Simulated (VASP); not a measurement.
SrBrCl, 3 atoms in the cell. The cell holds a slab with vacuum, 3 atoms: a = 4.238 Å, b = 4.238 Å, c = 32.000 Å, α = 90.00°, β = 90.00°, γ = 120.00°. 

| Item | Value |
| --- | --- |
| Program | VASP 6.6.1 |
| Task | single point |
| Functional | PBE |
| Dispersion | D3(BJ) |
| Potentials or basis | VASP PAW PBE potentials, release 64 (Sr_sv, Cl, Br) |
| Cutoff | 400 eV |
| k mesh | 6 × 6 × 1 |
| Occupations | gaussian, width 0.1 eV |
| Spin | no spin polarisation |
| Dipole correction | yes |
| Further INCAR settings | ALGO = Normal; EDIFF = 1e-06; NBANDS = 19; NELMDL = -8 |

Potentials or basis: VASP PAW PBE potentials, release 64 (Sr_sv, Cl, Br).

Launch:

```sh
$ cat potpaw_PBE.64/Sr_sv/POTCAR potpaw_PBE.64/Cl/POTCAR potpaw_PBE.64/Br/POTCAR > POTCAR
$ mpirun -np 1 vasp_std > vasp.out
```

Hardware: 1 thread of Intel(R) Xeon(R) Processor (Emerald Rapids), with other jobs on the host.

Question: How long does it take, and how much memory?

Answer: Wall time 2.2 min on 1 thread of Intel(R) Xeon(R) Processor (Emerald Rapids), with other jobs on the host, peak memory 0.4 GiB. Counts: scf iterations 26, k points 7.
